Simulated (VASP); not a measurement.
CaO: single point with r2SCAN

The system is CaO.

```
CELL_PARAMETERS angstrom
0.00000 2.39755 2.39755
2.39755 0.00000 2.39755
2.39755 2.39755 0.00000
ATOMIC_POSITIONS crystal
Ca 0.00000 0.00000 0.00000
O 0.50000 0.50000 0.50000
```

```yaml
Program: VASP 6.6.1
Task: single point
Functional: r2SCAN
Potentials_or_basis: VASP PAW PBE potentials, release 64 (Ca_sv, O)
Cutoff: 660 eV
k_mesh: 6 × 6 × 6
Occupations: gaussian, width 0.01 eV
Spin: no spin polarisation
```

| Quantity | Value |
| --- | --- |
| Pressure | 0.9 GPa |
| Band gap on the k mesh | 4.19 eV (least direct gap 4.56 eV) |

Levels at points of the mesh, in eV from the valence-band top:
```
           k point  band 4  band 5  band 6  band 7  band 8  band 9  band 10  band 11  band 12  band 13
(0.00, 0.00, 0.00)  -18.91  -16.49    0.00    0.00    0.00    5.49     6.87     6.87     6.87     8.48
(0.50, 0.00, 0.00)  -18.96  -15.18   -2.62   -1.21   -1.21    7.73     9.09     9.09     9.27    11.26
(0.50, 0.50, 0.00)  -19.14  -16.27   -1.29   -0.37   -0.37    4.19     8.82     9.67    10.29    10.29
```

Run time: 38 s on 1 thread of Intel Xeon 8481C, on a shared host, peak memory 0.17 GiB.

Caveat: the PAW data sets were made with another functional, which shifts forces and pressure a little. r2SCAN opens gaps a little over a GGA but as a rule still falls short of measured ones.
